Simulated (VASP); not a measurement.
TaS2, 3 atoms in the cell. The cell holds a slab with vacuum, 3 atoms: a = 3.306 Å, b = 3.306 Å, c = 25.920 Å, α = 90.00°, β = 90.00°, γ = 120.00°. 

| Item | Value |
| --- | --- |
| Program | VASP 6.6.1 |
| Task | single point |
| Functional | PBE |
| Dispersion | D4 |
| Potentials or basis | VASP PAW PBE potentials, release 64 (S, Ta_pv) |
| Cutoff | 400 eV |
| k mesh | 12 × 12 × 1 |
| Occupations | gaussian, width 0.04 eV |
| Spin | no spin polarisation |
| Dipole correction | yes |
| Further INCAR settings | ALGO = Normal; EDIFF = 1e-06; NBANDS = 18; NELMDL = -8 |

Potentials or basis: VASP PAW PBE potentials, release 64 (S, Ta_pv).

Launch:

```bash
$ cat potpaw_PBE.64/S/POTCAR potpaw_PBE.64/Ta_pv/POTCAR > POTCAR
$ mpirun -np 1 vasp_std > vasp.out
```

Hardware: 1 thread of Intel(R) Xeon(R) 6975P-C (Granite Rapids), on a shared host.

Problem. How long does it take, and how much memory?

Solution. Run time: 43 s on 1 thread of Intel(R) Xeon(R) 6975P-C (Granite Rapids) (shared host), peak memory 0.32 GiB. Counts: scf iterations 25, k points 19.
